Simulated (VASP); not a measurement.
# MgO (Fm-3m) in VASP: notebook

MgO is run at these levels: r2SCAN; tasks: elastic constants.

Everything below comes from runs of VASP 6.6.1. Logs are shortened: lines on timing, memory, paths and dates and some standing lists are left out, and cuts for length are marked.

## 1. The cell of the first run

The structure is cubic, space group Fm-3m (No. 225). Conventional cell: a = 4.098 Å, b = 4.098 Å, c = 4.098 Å, α = 90.00°, β = 90.00°, γ = 90.00°. Within 2.7 Å of Mg (site symmetry m-3m) lie 6 O at 2.05 Å. O (site symmetry m-3m) has 6 Mg at 2.05 Å within 2.7 Å.

## 2. Elastic constants, r2SCAN

INCAR

```
PREC = Accurate
ENCUT = 600
EDIFF = 1E-8
ISMEAR = 0
SIGMA = 0.01
LREAL = False
LASPH = True
NELM = 80
ALGO = Normal
ISIF = 3
LWAVE = False
LCHARG = True
METAGGA = R2SCAN
LMIXTAU = True
NBANDS = 11
IBRION = 6
NFREE = 2
POTIM = 0.015
NSW = 1
```

KPOINTS

```
Automatic mesh
0
Gamma
  10 10 10
```

POSCAR

```
MgO
1.0
    0.0000000000      2.0490258294      2.0490258294
    2.0490258294      0.0000000000      2.0490258294
    2.0490258294      2.0490258294      0.0000000000
Mg O
1 1
Direct
    0.0000000000      0.0000000000      0.0000000000
    0.5000000000      0.5000000000      0.5000000000
```

Potentials or basis: VASP PAW PBE potentials, release 64 (Mg, O).

Launch:

```console
$ cat potpaw_PBE.64/Mg/POTCAR potpaw_PBE.64/O/POTCAR > POTCAR
$ mpirun -np 1 vasp_std > vasp.out
```

OUTCAR:

```text
PREC = Accurate
   ENCUT = 600
   EDIFF = 1E-8
   ISMEAR = 0
   LREAL = False
   LASPH = True
   NELM = 80
   ISIF = 3
   METAGGA = R2SCAN
   IBRION = 6
   NFREE = 2
   POTIM = 0.015
   NSW = 1

 ion  position               nearest neighbor table
   1  0.000  0.000  0.000-   2 2.05   2 2.05   2 2.05   2 2.05   2 2.05   2 2.05
   2  0.500  0.500  0.500-   1 2.05   1 2.05   1 2.05   1 2.05   1 2.05   1 2.05

  LATTYP: Found a face centered cubic cell.
 ALAT       =     4.0980516588

  Lattice vectors:

 A1 = (   0.0000000000,   2.0490258294,   2.0490258294)
 A2 = (   2.0490258294,   0.0000000000,   2.0490258294)
 A3 = (   2.0490258294,   2.0490258294,   0.0000000000)

Analysis of symmetry for initial positions (statically):
=====================================================================
 Subroutine PRICEL returns:
 Original cell was already a primitive cell.

 Routine SETGRP: Setting up the symmetry group for a
 face centered cubic supercell.

 Subroutine GETGRP returns: Found 48 space group operations
 (whereof 48 operations were pure point group operations)
 out of a pool of 48 trial point group operations.

The static configuration has the point symmetry O_h .

Analysis of symmetry for dynamics (positions and initial velocities):
=====================================================================
 Subroutine PRICEL returns:
 Original cell was already a primitive cell.

 Routine SETGRP: Setting up the symmetry group for a
 face centered cubic supercell.

 Subroutine GETGRP returns: Found 48 space group operations
 (whereof 48 operations were pure point group operations)
 out of a pool of 48 trial point group operations.

The dynamic configuration has the point symmetry O_h .

 Subroutine INISYM returns: Found 48 space group operations
 (whereof 48 operations are pure point group operations),
 and found     1 'primitive' translations

----------------------------------------------------------------------------------------

                                     Primitive cell

  volume of cell :      17.2057

  direct lattice vectors                    reciprocal lattice vectors
     0.000000000  2.049025829  2.049025829    -0.244018398  0.244018398  0.244018398
     2.049025829  0.000000000  2.049025829     0.244018398 -0.244018398  0.244018398
     2.049025829  2.049025829  0.000000000     0.244018398  0.244018398 -0.244018398

  length of vectors
     2.897760118  2.897760118  2.897760118     0.422652263  0.422652263  0.422652263

  position of ions in fractional coordinates (direct lattice)
     0.000000000  0.000000000  0.000000000
     0.500000000  0.500000000  0.500000000

  ion indices of the primitive-cell ions
   primitive index   ion index
                 1           1
                 2           2

----------------------------------------------------------------------------------------

 KPOINTS: Automatic mesh

Automatic generation of k-mesh.
 Grid dimensions read from file:
 generate k-points for:   10   10   10

 Generating k-lattice:

  Cartesian coordinates                     Fractional coordinates (reciprocal lattice)
    -0.024401840  0.024401840  0.024401840     0.100000000  0.000000000  0.000000000
     0.024401840 -0.024401840  0.024401840     0.000000000  0.100000000  0.000000000
     0.024401840  0.024401840 -0.024401840     0.000000000  0.000000000  0.100000000

  Length of vectors
     0.042265226  0.042265226  0.042265226

[... 109 lines left out ...]
  -------------------------------------------------------------------------------------
  Total        1.4591022      1.4591022      1.4591022      0.0000000     -0.0000000      0.0000000
  in kB      135.8701313    135.8701313    135.8701313      0.0000000     -0.0000000      0.0000000
  external PRESSURE =     135.8701313 kB  Pullay stress =       0.0000000 kB
[... 89 lines left out ...]
  FREE ENERGIE OF THE ION-ELECTRON SYSTEM (eV)
  ---------------------------------------------------
  free  energy   TOTEN  =       -16.0854332749 eV

  energy  without entropy=      -16.0854332749  energy(sigma->0) =      -16.08543327

[... ionic steps 4 to 14 ...]

--------------------------------------- Ionic step       15  -------------------------------------------

 number of electron       7.9999997 magnetization

------------------------ aborting loop because EDIFF is reached ----------------------------------------
[... 67 lines left out ...]
--------------------------------------- Ionic step       17  -------------------------------------------

 number of electron       7.9999999 magnetization

 Free energy of the ion-electron system (eV)
  ---------------------------------------------------
  ext. energy  EPLUGINS =         0.00000000
  ---------------------------------------------------
  free energy    TOTEN  =       -16.11209994 eV

  energy without entropy =      -16.11209994  energy(sigma->0) =      -16.11209994

 E-fermi :   3.5451     XC(G=0): -12.0236

 val. band max:        3.4069246686   @ k =   0.0000   0.0000   0.0000
 cond. band min:       9.8903729995   @ k =   0.0000   0.0000   0.0000
 fundamental gap:      6.4834483309
 Fermi energy:         3.5450553298

 k-point     1 :       0.0000    0.0000    0.0000
  band No.  band energies     occupation
      1     -15.2347      2.00000
      2       3.4066      2.00000
      3       3.4069      2.00000
      4       3.4069      2.00000
      5       9.8904      0.00000
      6      20.7272      0.00000
      7      20.7277      0.00000
      8      20.7277      0.00000
      9      25.1159      0.00000
     10      26.9744      0.00000
     11      26.9754      0.00000
[... 309 lines left out ...]
 k-point    24 :       0.4000    0.3000    0.0000
  band No.  band energies     occupation
      1     -13.8364      2.00000
      2      -0.4544      2.00000
      3       1.9637      2.00000
      4       2.1987      2.00000
      5      14.5406      0.00000
      6      15.1585      0.00000
      7      19.1195      0.00000
      8      24.0257      0.00000
      9      24.2700      0.00000
     10      30.7674      0.00000
     11      33.6594      0.00000

 [... further k-points ...]

------------------------ aborting loop because EDIFF is reached ----------------------------------------

  FORCE on cell =-STRESS in cart. coord.  units (eV):
  Direction    XX          YY          ZZ          XY          YZ          ZX
  --------------------------------------------------------------------------------------
  -------------------------------------------------------------------------------------
  Total        1.4708341      1.4581131      1.4581131      0.0000000     -0.0000000      0.0000000
  in kB      136.9625987    135.7780272    135.7780272      0.0000000     -0.0000000      0.0000000
  external PRESSURE =     136.1728844 kB  Pullay stress =       0.0000000 kB
[... 17 lines left out ...]
  FREE ENERGIE OF THE ION-ELECTRON SYSTEM (eV)
  ---------------------------------------------------
  free  energy   TOTEN  =       -16.1120999406 eV

  energy  without entropy=      -16.1120999406  energy(sigma->0) =      -16.11209994

 INTERNAL STRAIN TENSORS FROM STRAINED CELLS
 ============================================

 INTERNAL STRAIN TENSOR FOR ION    1 for displacements in x,y,z  (eV/Angst):
          X           Y           Z          XY          YZ          ZX
  --------------------------------------------------------------------------------
  x    -0.00000    -0.00000     0.00000     0.00000     0.00000     0.00000
  y     0.00000     0.00000    -0.00000    -0.00000     0.00000     0.00000
  z     0.00000     0.00000    -0.00000    -0.00000    -0.00000     0.00000

 INTERNAL STRAIN TENSORS FROM DISPLACED ATOMS
 ============================================

 INTERNAL STRAIN TENSOR FOR ION    1 for displacements in x,y,z  (eV/Angst):
          X           Y           Z          XY          YZ          ZX
  --------------------------------------------------------------------------------
  x     0.00000     0.00000     0.00000     0.00000     0.00000     0.00000
  y     0.00000     0.00000     0.00000     0.00000     0.00000     0.00000
  z     0.00000     0.00000     0.00000     0.00000     0.00000     0.00000

 INTERNAL STRAIN TENSOR FOR ION    2 for displacements in x,y,z  (eV/Angst):
          X           Y           Z          XY          YZ          ZX
  --------------------------------------------------------------------------------
  x     0.00000     0.00000     0.00000     0.00000     0.00000     0.00000
  y     0.00000     0.00000     0.00000     0.00000     0.00000     0.00000
  z     0.00000     0.00000     0.00000     0.00000     0.00000     0.00000

 Eigenvectors and eigenvalues of the dynamical matrix
 ----------------------------------------------------

   1 f  =   14.278451 THz    89.714153 2PiTHz  476.277857 cm-1    59.050902 meV
             X         Y         Z           dx          dy          dz
      0.000000  0.000000  0.000000    -0.626144    0.000000   -0.000000
      2.049026  2.049026  2.049026     0.779707    0.000000    0.000000
[... 21 lines left out ...]
   6 f/i=    0.071818 THz     0.451245 2PiTHz    2.395588 cm-1     0.297015 meV
             X         Y         Z           dx          dy          dz
      0.000000  0.000000  0.000000     0.770077   -0.122166    0.000000
      2.049026  2.049026  2.049026     0.618411   -0.098105    0.000000

--------------------------------------------------------------------------------------------------------

 ELASTIC MODULI CONTR FROM IONIC RELAXATION (kBar)
 Direction    XX          YY          ZZ          XY          YZ          ZX
 --------------------------------------------------------------------------------
 XX           0.0000      0.0000      0.0000      0.0000      0.0000      0.0000
 YY           0.0000      0.0000      0.0000      0.0000      0.0000      0.0000
 ZZ           0.0000      0.0000      0.0000      0.0000      0.0000      0.0000
 XY           0.0000      0.0000      0.0000      0.0000      0.0000      0.0000
 YZ           0.0000      0.0000      0.0000      0.0000      0.0000      0.0000
 ZX           0.0000      0.0000      0.0000      0.0000      0.0000      0.0000
 --------------------------------------------------------------------------------

 TOTAL ELASTIC MODULI (kBar)
 Direction    XX          YY          ZZ          XY          YZ          ZX
 --------------------------------------------------------------------------------
 XX        4300.2558   1027.4283   1027.4283      0.0000      0.0000      0.0000
 YY        1027.4283   4300.2558   1027.4283      0.0000     -0.0000     -0.0000
 ZZ        1027.4283   1027.4283   4300.2558      0.0000     -0.0000      0.0000
 XY           0.0000      0.0000      0.0000   1711.3663     -0.0000      0.0000
 YZ           0.0000     -0.0000     -0.0000     -0.0000   1711.3663      0.0000
 ZX           0.0000     -0.0000      0.0000      0.0000      0.0000   1711.3663
 --------------------------------------------------------------------------------
```

Wall time 16 min (1 thread of Intel Xeon 6975P-C (Granite Rapids), shared host); peak memory 0.25 GiB.

What came out:

```
Elastic constants C11, C12, C44                         : 444, 116, 171 GPa
Voigt bulk modulus                                      : 225 GPa
Highest phonon frequency at Γ, LO-TO splitting left out : 476 cm⁻¹
```

Phonon frequencies in cm⁻¹ (negative: imaginary):
| q point | frequencies |
| --- | --- |
| (0.000, 0.000, 0.000) | -2 -2 -2 476 476 476 |

Elastic tensor in Voigt notation (GPa, in the Cartesian axes of the cell as first typed):
```
444 116 116   0   0   0
116 444 116   0   0   0
116 116 444   0   0   0
  0   0   0 171   0   0
  0   0   0   0 171   0
  0   0   0   0   0 171
```

Clamped-ion elastic tensor (GPa):
```
444 116 116   0   0   0
116 444 116   0   0   0
116 116 444   0   0   0
  0   0   0 171   0   0
  0   0   0   0 171   0
  0   0   0   0   0 171
```

Note on the elastic constants: the cell is under a pressure of 13.6 GPa, the mean of the first three numbers on the first "in kB" line of OUTCAR. By convention, VASP's IBRION = 6 tables give the curvature of the energy in logarithmic strain, while the moduli and stability follow from the slopes of stress against strain. In a stressed cell the two differ by the pressure in the nine constants of the upper-left block (C11, C12, …, C33). So 13.6 GPa was added to those nine, and the others, such as C44, are unchanged. That makes C11 444 GPa in place of 430, and the Voigt bulk modulus 225 GPa in place of 212. The table in the OUTCAR excerpt is as VASP printed it.

Caveat: the cell is under stress, which shifts elastic constants; the PAW data sets were made with another functional, which shifts forces and pressure a little.

## 3. Elastic constants, r2SCAN

This run uses another cell than the first one, of 9.24 Å³/atom.

INCAR

```
SYSTEM = MgO
PREC     = Accurate       ! precision mode
ENCUT    = 600            ! plane-wave cutoff, eV
EDIFF    = 1E-8           ! SCF threshold, eV
ISMEAR   = 0              ! smearing method
SIGMA    = 0.01           ! smearing width, eV
LREAL    = .False.        ! projectors in reciprocal space
LASPH    = .True.         ! aspherical terms in the spheres
NELM     = 80             ! most SCF steps
ALGO     = Normal         ! electronic algorithm
ISIF     = 3              ! what is computed and relaxed
LWAVE    = .False.        ! write WAVECAR
LCHARG   = .False.        ! write CHGCAR
METAGGA  = R2SCAN         ! meta-GGA
LMIXTAU  = .True.       
IBRION   = 6              ! ionic algorithm
NFREE    = 2            
POTIM    = 0.015          ! step
NSW      = 1              ! ionic steps
```

KPOINTS

```
regular mesh
0
Gamma
  10 10 10
  0 0 0
```

POSCAR

```
MgO
1.0
    0.0000000000      2.0980562905      2.0980562905
    2.0980562905      0.0000000000      2.0980562905
    2.0980562905      2.0980562905      0.0000000000
Mg O
1 1
Direct
    0.0000000000      0.0000000000      0.0000000000
    0.5000000000      0.5000000000      0.5000000000
```

Potentials or basis: VASP PAW PBE potentials, release 64 (Mg, O).

Launch:

```console
$ cat potpaw_PBE.64/Mg/POTCAR potpaw_PBE.64/O/POTCAR > POTCAR
$ mpirun -np 1 vasp_std > vasp.out
```

Wall time 14 min (1 thread of Intel Xeon Platinum 8488C (Sapphire Rapids), shared host); peak memory 0.23 GiB.

The run converged. Its results:

* Elastic constants C11, C12, C44: 318, 95, 159 GPa
* Voigt bulk modulus: 169 GPa
* Highest phonon frequency at Γ, LO-TO splitting left out: 406 cm⁻¹

Phonon frequencies in cm⁻¹ (negative: imaginary):
```
              q point           frequencies
(0.000, 0.000, 0.000)  -2 -2 -2 406 406 406
```

Elastic tensor in Voigt notation (GPa, in the Cartesian axes of the cell as first typed):
```
318  95  95   0   0   0
 95 318  95   0   0   0
 95  95 318   0   0   0
  0   0   0 159   0   0
  0   0   0   0 159   0
  0   0   0   0   0 159
```

Clamped-ion elastic tensor (GPa):
```
318  95  95   0   0   0
 95 318  95   0   0   0
 95  95 318   0   0   0
  0   0   0 159   0   0
  0   0   0   0 159   0
  0   0   0   0   0 159
```

Note on the elastic constants: here the cell is under a tension of 0.38 GPa (a pressure of −0.38 GPa), so 0.38 GPa was taken from the nine constants of the upper-left block (C11, C12, …, C33).

Caveat: the PAW data sets were made with another functional, which shifts forces and pressure a little.
